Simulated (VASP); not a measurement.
# YSi11O23 (a cell with a defect) in VASP: notebook

The runs below take YSi11O23 (a cell with a defect) through single point, with LDA, r2SCAN.

Program: VASP 6.6.1. These are calculated values, not measurements. Logs are shortened: lines on timing, memory, paths and dates and some standing lists are left out, and cuts for length are marked.

## (1) The cell of the first run

The cell holds a defect, 35 atoms: a = 7.454 Å, b = 7.454 Å, c = 10.042 Å, α = 70.32°, β = 70.32°, γ = 71.37°.

## (2) Single point, LDA

File INCAR:

```
SYSTEM = YSi11O23
ALGO = Normal
EDIFF = 1E-6
ENCUT = 520
GGA_COMPAT = .FALSE.
ISIF = 2
ISMEAR = -1
LASPH = .TRUE.
LCHARG = .TRUE.
LELF = .TRUE.
LREAL = Auto
LVHAR = .TRUE.
LWAVE = .FALSE.
NBANDS = 120
NELECT = 192.0
NELM = 120
PREC = Accurate
SIGMA = 0.01
```

File KPOINTS:

```
Automatic mesh
0
Gamma
  1 1 1
  0.25 0.25 0.25
```

File POSCAR:

```
YSi11O23
1.0
   -2.5104095100      4.3481568300      5.5092742100
    5.0208190300      0.0000000000      5.5092742100
    5.0208190300      8.6963136500      0.0000000000
Si O Y
11 23 1
Direct
    0.4349011100      0.9051048600      0.0345613600
    0.8748545200      0.4446836900      0.2897613900
    0.0149889500      0.0303576400      0.2480119500
    0.4954042500      0.4964645500      0.0087997500
   -0.1227617500      0.6865309200      0.5046255700
    0.6063442800      0.0720294300      0.1931223600
    0.4307752600      0.8599136200      0.5273914600
    0.9244989000      0.4104192300      0.8053473100
    0.0209132400     -0.0085851900      0.7398835600
    0.0974584200      0.5783505700      0.9623144600
    0.6241522600      0.0115698200      0.6843849600
   -0.1276191800      0.5360962900      0.4220060000
    0.5945348400      0.9522252100      0.0886782300
    0.0190965200      0.8300414000      0.3885097100
    0.4946212400      0.3007740200      0.1446685900
    0.2155922200      0.0112063900      0.1162641600
    0.6543843100      0.4703226800      0.2913462900
    0.5125129700      0.1986085100      0.5870727600
    0.8334520300      1.0519723900      0.1834932000
    0.4393444700      0.6724124300      0.0880564400
    0.9911278600      0.2108122000      0.3149881100
    0.4860045300     -0.0010510000      0.3631532700
    1.0025675900      0.5603750200      0.1362735900
    0.0518628200      0.4239708600      0.9019342800
    0.6479886500      0.8242380900      0.5875408700
    0.0198724300      0.8041750900      0.8789207200
    0.2379999400     -0.0178149700      0.6234301900
    0.6969835800      0.4921519500      0.8797394400
    0.3339872500      0.5262014900      0.9246836400
    0.8528283200      0.9964679200      0.6653739600
    0.4110656300      0.6504606800      0.5401436800
    0.9663643000      0.1902430900      0.7919821100
    0.4972982700     -0.0401015700      0.8540376700
    0.9832844100      0.5541320900      0.6362437200
    0.3942250600      0.4506142400      0.4450287300
```

Potentials or basis: VASP PAW LDA potentials, release 64 (Si, O, Y_sv).

On the command line:

```
> cat potpaw_LDA.64/Si/POTCAR potpaw_LDA.64/O/POTCAR potpaw_LDA.64/Y_sv/POTCAR > POTCAR
> mpirun -np 1 vasp_std > vasp.out
```

OUTCAR:

```text
SYSTEM = YSi11O23
   EDIFF = 1E-6
   ENCUT = 520
   ISIF = 2
   ISMEAR = -1
   LASPH = .TRUE.
   LREAL = Auto
   NELECT = 192.0
   NELM = 120
   PREC = Accurate

 ion  position               nearest neighbor table
   1  0.435  0.905  0.035-  20 1.63  13 1.63  16 1.64  33 1.65   4 3.02   6 3.07
   2  0.875  0.445  0.290-  17 1.59  23 1.63  21 1.66  12 1.68   3 3.05  10 3.12  35 3.38
   3  0.015  0.030  0.248-  19 1.63  16 1.63  21 1.63  14 1.67   2 3.05   5 3.12
   4  0.495  0.496  0.009-  29 1.61  28 1.62  15 1.63  20 1.63  10 3.00   1 3.02   6 3.09
   5  0.877  0.687  0.505-  12 1.62  34 1.63  14 1.64  25 1.78   8 3.09   3 3.12   7 3.12  35 3.62

   6  0.606  0.072  0.193-  19 1.62  15 1.63  13 1.63  22 1.63   1 3.07   4 3.09
   7  0.431  0.860  0.527-  31 1.57  22 1.62  27 1.63  25 1.83  11 3.10   5 3.12  35 3.53
   8  0.924  0.410  0.805-  28 1.61  24 1.61  32 1.61  34 1.67  10 3.07   5 3.09
   9  0.021  0.991  0.740-  26 1.61  32 1.62  27 1.64  30 1.65  11 3.14  10 3.15
  10  0.097  0.578  0.962-  29 1.62  26 1.62  23 1.62  24 1.63   4 3.00   8 3.07   2 3.12   9 3.15

  11  0.624  0.012  0.684-  18 1.57  30 1.62  33 1.63  25 1.89   7 3.10   9 3.14  35 3.65
  12  0.872  0.536  0.422-   5 1.62   2 1.68
  13  0.595  0.952  0.089-   6 1.63   1 1.63
  14  0.019  0.830  0.389-   5 1.64   3 1.67
  15  0.495  0.301  0.145-   6 1.63   4 1.63
  16  0.216  0.011  0.116-   3 1.63   1 1.64
  17  0.654  0.470  0.291-   2 1.59  35 2.04
  18  0.513  0.199  0.587-  11 1.57  35 2.08
  19  0.833  0.052  0.183-   6 1.62   3 1.63
  20  0.439  0.672  0.088-   1 1.63   4 1.63
  21  0.991  0.211  0.315-   3 1.63   2 1.66
  22  0.486  0.999  0.363-   7 1.62   6 1.63
  23  0.003  0.560  0.136-  10 1.62   2 1.63
  24  0.052  0.424  0.902-   8 1.61  10 1.63
  25  0.648  0.824  0.588-   5 1.78   7 1.83  11 1.89
  26  0.020  0.804  0.879-   9 1.61  10 1.62
  27  0.238  0.982  0.623-   7 1.63   9 1.64
  28  0.697  0.492  0.880-   8 1.61   4 1.62
  29  0.334  0.526  0.925-   4 1.61  10 1.62
  30  0.853  0.996  0.665-  11 1.62   9 1.65
  31  0.411  0.650  0.540-   7 1.57  35 2.07
  32  0.966  0.190  0.792-   8 1.61   9 1.62
  33  0.497  0.960  0.854-  11 1.63   1 1.65
  34  0.983  0.554  0.636-   5 1.63   8 1.67  35 3.03
  35  0.394  0.451  0.445-  17 2.04  31 2.07  18 2.08  34 3.03   2 3.38   7 3.53   5 3.62  11 3.65

  LATTYP: Found a base centered monoclinic cell.
 ALAT       =    12.1085520629
 B/A-ratio  =     0.7181959996
 C/A-ratio  =     0.8293013073
 COS(beta)  =    -0.4146506542

  Lattice vectors:

 A1 = (   2.5104095100,  -4.3481568300,  -5.5092742100)
 A2 = (  -5.0208190300,   0.0000000000,  -5.5092742100)
 A3 = (   5.0208190300,   8.6963136500,   0.0000000000)

Analysis of symmetry for initial positions (statically):
=====================================================================
 Subroutine PRICEL returns:
 Original cell was already a primitive cell.

 Routine SETGRP: Setting up the symmetry group for a
 base centered monoclinic supercell.

 Subroutine GETGRP returns: Found  1 space group operations
 (whereof  1 operations were pure point group operations)
 out of a pool of  4 trial point group operations.

The static configuration has the point symmetry C_1 .

Analysis of symmetry for dynamics (positions and initial velocities):
=====================================================================
 Subroutine PRICEL returns:
 Original cell was already a primitive cell.

 Routine SETGRP: Setting up the symmetry group for a
 base centered monoclinic supercell.

 Subroutine GETGRP returns: Found  1 space group operations
 (whereof  1 operations were pure point group operations)
 out of a pool of  4 trial point group operations.

The dynamic configuration has the point symmetry C_1 .

 Subroutine INISYM returns: Found  1 space group operations
 (whereof  1 operations are pure point group operations),
 and found     1 'primitive' translations

----------------------------------------------------------------------------------------

                                     Primitive cell

[... 42 lines left out ...]
   TEBEG  =    0.0;   TEEND  =   0.0 temperature during run
   PSTRESS=    0.0 pullay stress
   NELECT =     192.0000    total number of electrons
   NUPDOWN=      -1.0000    fix difference up-down
   EMIN   =  10.00;   EMAX   =-10.00  energy-range for DOS
   EFERMI =   0.00;   METHOD = LEGACY
   ISMEAR =    -1;   SIGMA  =   0.01  broadening in eV -4-tet -1-fermi 0-gaus
   EFERMI_NEDOS =   21; number of points for ismear=-14 and -15
   IALGO  =     38    algorithm
   IMIX   =      4    mixing-type and parameters
     AMIX     =   0.40;   BMIX     =  1.00
     AMIX_MAG =   1.60;   BMIX_MAG =  1.00
  volume/ion in A,a.u.               =      13.75        92.76
  Fermi-wavevector in a.u.,A,eV,Ry     =   1.205306  2.277697 19.766023  1.452762
  Thomas-Fermi vector in A             =   2.341006
   LORBIT       =      0    0 simple, 1 ext, 2 COOP (PROOUT), +10 PAW based schemes
   GGA     = CA    functional components
   LHFCALC =     F    Hartree Fock is set to
   AEXX    =    0.0000 exact exchange contribution
   IVDW    =     0    specifies the selected vdW correction
   LEPSILON=     F    determine dielectric tensor
   LRPA    =     F    only Hartree local field effects (RPA)
 non-spin polarized calculation
  energy-cutoff  :      520.00
  volume of cell :      481.10
 maximum number of plane-waves:     12934
 NGX is ok and might be reduce to    56
   NGX = 27   NGY = 27   NGZ = 37

 number of electron     192.0000000 magnetization

 Free energy of the ion-electron system (eV)
  ---------------------------------------------------
  ext. energy  EPLUGINS =         0.00000000
  ---------------------------------------------------
  free energy    TOTEN  =      -305.48398931 eV

  energy without entropy =     -305.48398931  energy(sigma->0) =     -305.48398931

 E-fermi :   1.2210     XC(G=0):  -9.4545

 val. band max:        0.8691006194   @ k =   0.2500   0.2500   0.2500
 cond. band min:       5.4896610610   @ k =   0.2500   0.2500   0.2500
 fundamental gap:      4.6205604416
 Fermi energy:         1.2209802747

 k-point     1 :       0.2500    0.2500    0.2500
  band No.  band energies     occupation
      1     -38.9349      2.00000
      2     -19.4806      2.00000
      3     -19.4578      2.00000
      4     -19.4176      2.00000
      5     -18.7657      2.00000
      6     -18.2297      2.00000
[... 100 lines left out ...]
    107       8.4568      0.00000
    108       8.6879      0.00000
 [bands above 108 left out]

------------------------ aborting loop because EDIFF is reached ----------------------------------------

  FORCE on cell =-STRESS in cart. coord.  units (eV):
  Direction    XX          YY          ZZ          XY          YZ          ZX
  --------------------------------------------------------------------------------------
  -------------------------------------------------------------------------------------
  Total      -36.4149790    -25.6955001    -26.7332666     -6.8699877      0.7536415      2.9046615
  in kB     -121.2708714    -85.5723602    -89.0283788    -22.8787555      2.5098123      9.6732399
  external PRESSURE =     -98.6238701 kB  Pullay stress =       0.0000000 kB

 VOLUME and BASIS-vectors are now :
 -----------------------------------------------------------------------------
  energy-cutoff  :      520.00
  volume of cell :      481.10
      direct lattice vectors                 reciprocal lattice vectors
    -2.510409510  4.348156830  5.509274210    -0.099585346  0.057495626  0.090756056
     5.020819030  0.000000000  5.509274210     0.099585346 -0.057495626  0.090756056
     5.020819030  8.696313650  0.000000000     0.049792673  0.086243439 -0.045378028

 POSITION                                       TOTAL-FORCE (eV/Angst)
 -----------------------------------------------------------------------------------
      3.62611      2.19157      7.38246        -0.015744      0.022786     -0.021049
      1.49127      6.32386      7.26970        -0.000322      0.071714      0.065262
      1.36001      2.22196      0.24983        -0.023163      0.016347      0.033192
      1.29317      2.23062      5.46448         0.031225     -0.010640     -0.004581
      3.77835      8.20275      8.61523        -0.080720      0.077065      0.053748
     -0.19089      4.31593      3.73735         0.041319      0.014093      0.020064
[... 27 lines left out ...]
      3.50821      9.80845      8.47005         0.137914     -0.103737     -0.238838
      3.50719      5.58426      4.65445        -0.065991      0.347585      0.268823
 -----------------------------------------------------------------------------------
    total drift:                               -0.005694      0.003957      0.012108

  FREE ENERGIE OF THE ION-ELECTRON SYSTEM (eV)
  ---------------------------------------------------
  free  energy   TOTEN  =      -305.4839893075 eV

  energy  without entropy=     -305.4839893075  energy(sigma->0) =     -305.48398931
```

It took 2.2 min on 1 thread of Intel Xeon 8259CL, shared host; peak memory 0.41 GiB.

Results:

- Free energy: -305.4840 eV
- Largest force: 0.444 eV/Å

Forces on the atoms (eV/Å):
```
Si  -0.016  0.023 -0.021
Si   0.000  0.072  0.065
Si  -0.023  0.016  0.033
Si   0.031 -0.011 -0.005
Si  -0.081  0.077  0.054
Si   0.041  0.014  0.020
Si   0.081 -0.037  0.065
Si  -0.025  0.027  0.015
Si   0.039  0.016  0.021
Si  -0.012  0.003  0.026
Si  -0.052 -0.003 -0.018
O    0.040 -0.154  0.114
O    0.304 -0.065 -0.132
O    0.165 -0.233 -0.155
O   -0.256 -0.047  0.161
O   -0.075  0.184 -0.112
O    0.036  0.219 -0.013
O   -0.111 -0.026 -0.042
O    0.181  0.166 -0.100
O   -0.159 -0.222  0.166
O    0.023 -0.388 -0.084
O   -0.158  0.123  0.030
O   -0.166 -0.086 -0.227
O    0.253 -0.208  0.095
O   -0.003 -0.107  0.100
O   -0.229 -0.064  0.061
O   -0.136  0.068 -0.184
O   -0.032  0.165 -0.067
O    0.313  0.248 -0.071
O    0.146  0.149 -0.130
O   -0.049 -0.181  0.147
O   -0.041 -0.118  0.069
O   -0.101  0.136  0.089
O    0.138 -0.104 -0.239
Y   -0.066  0.348  0.269
```

Levels at points of the mesh, in eV from the Fermi level:
```tsv
k point	band 92	band 93	band 94	band 95	band 96	band 97	band 98	band 99	band 100	band 101
(0.25, 0.25, 0.25)	-0.94	-0.84	-0.82	-0.57	-0.35	4.27	5.36	5.77	5.93	6.00
```

Caveat: the k points lie up to 0.92 Å⁻¹ apart, too coarse for converged energies, forces and pressures; the cell carries a net charge on a neutralising background, which shifts energy and pressure; the cell is charged against a uniform background, so pressure and absolute levels hang on convention.

[end of part 1 of 2]
